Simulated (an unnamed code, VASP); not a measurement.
One calculation of OsI3, two programs

```xyz
4
Lattice="5.5451 0.0000 0.0000 0.0000 5.5451 0.0000 0.0000 0.0000 5.5451" Properties=species:S:1:pos:R:3 pbc="T T T"
Os    0.0000    0.0000    0.0000
I     2.7726    0.0000    0.0000
I     0.0000    0.0000    2.7726
I     0.0000    2.7726    0.0000
```

Alike in both runs: task single point; functional PBE; k mesh 6 × 6 × 6; occupations gaussian, width 0.05 eV; collinear spin; Hubbard terms Os d U = 2.0 eV.

```csv
,VASP,unnamed code
version,VASP 6.6.1,unnamed code
potentials or method,"VASP PAW PBE potentials, release 64 (Os, I)","scalar-relativistic, plane waves, PAW"
plane-wave cutoff (eV),520,420
valence electrons in the cell,29,67
```

|  | VASP | unnamed code | unnamed code less VASP |
| --- | --- | --- | --- |
| gap on the k mesh at the Fermi level (eV) | none | none | - |
| pressure (GPa) | 0.6 | -0.2 | -0.71 |
| net moment per atom (μB) | 0.77 | 0.66 | -0.114 |
| size of the moment on the site where the two differ most (μB) | 2.56 | 1.77 | -0.791 |

The net moments are unlike, so the other rows may belong to different states. Site moments also hang on the region over which each program counts them. The programs project onto different local orbitals, so the same U acts differently, and such runs can settle in different states. A gap of «none» marks a metal or a gap that the smearing closes. VASP's potentials hold 29 valence electrons a cell and the unnamed code's 67, so a difference there can come from the potentials and not from the codes. The unnamed code's warnings: filled band counts differ across k points.

Neither program's run includes spin-orbit coupling.

How long it took:

- unnamed code: 17 s of wall time on 2 threads of an Arm Neoverse V2, started by `dft run input.yaml --threads 2 --pin off --max-ram 2662MiB --backend cpu --events-out ev --progress --plain --runs-dir out`.

Each run was timed once on a shared host, so it is rough. A time includes anything else that the run computed. The unnamed code was a development build.
